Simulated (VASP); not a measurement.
Write the native input for VASP 6.6.1 that does the following.

```
Task                   : relaxation of cell and atoms
Functional             : PBEsol
Potentials or basis    : VASP PAW PBE potentials, release 64 (Mn_pv)
Cutoff                 : 600 eV
k mesh                 : 21 × 21 × 6
Occupations            : gaussian, width 0.1 eV
Spin                   : no spin polarisation
Dipole correction      : no
Further INCAR settings : ALGO = Normal; EDIFF = 1e-07; IBRION = 2; EDIFFG = -0.01; NSW = 100; ISIF = 3
```

The structure of Mn lies in POSCAR:

```
Mn
1.0
    2.4574210997      0.0000000000      0.0000000000
   -1.2287105499      2.1281891002      0.0000000000
    0.0000000000      0.0000000000      7.9027904711
Mn
4
Direct
    0.0000000000      0.0000000000      0.0000000000
    0.0000000000      0.0000000000      0.5000000000
    0.3333333333      0.6666666667      0.7500000000
    0.6666666667      0.3333333333      0.2500000000
```

This isn't the form of Mn at room conditions, which is a 58-atom cubic cell.

One way to write it, as run:

INCAR

```
ALGO     = Normal         # electronic algorithm
EDIFF    = 1E-7           # SCF threshold, eV
EDIFFG   = -0.01          # ionic threshold
ENCUT    = 600            # plane-wave cutoff, eV
GGA      = PS             # functional
IBRION   = 2              # ionic algorithm
ISIF     = 3              # what is computed and relaxed
ISMEAR   = 0              # smearing method
LASPH    = T              # aspherical terms in the spheres
LCHARG   = F              # write CHGCAR
LREAL    = F              # projectors in reciprocal space
LWAVE    = F              # write WAVECAR
NELM     = 100            # most SCF steps
NSW      = 100            # ionic steps
PREC     = Accurate       # precision mode
SIGMA    = 0.1            # smearing width, eV
```

KPOINTS

```
k-points
0
Gamma
  21 21 6
```

Potentials or basis: VASP PAW PBE potentials, release 64 (Mn_pv).

The run is started by

```bash
$ cat potpaw_PBE.64/Mn_pv/POTCAR > POTCAR
$ mpirun -np 1 vasp_std > vasp.out
```

Results of the run:

```json
{
  "Relaxed volume": "10.31 Å³/atom",
  "Relaxed cell": "a = 2.453 Å, b = 2.453 Å, c = 7.915 Å, α = 90.00°, β = 90.00°, γ = 120.00°",
  "Space group after relaxing (to 0.1 Å)": "P6_3/mmc (No. 194)",
  "Energy gained by relaxing": "0.1 meV/atom",
  "Ionic steps": "5",
  "Pressure after relaxing": "0.0 GPa",
  "Band gap on the k mesh": "zero (bands 26 and 27 overlap by 2.19 eV)"
}
```

Caveat: the PAW data sets were made with another functional, which shifts forces and pressure a little; the run has no spin polarisation.

Wall time 11 min on 1 thread of Intel(R) Xeon(R) Platinum 8488C (Sapphire Rapids) (shared host), peak memory 0.33 GiB.
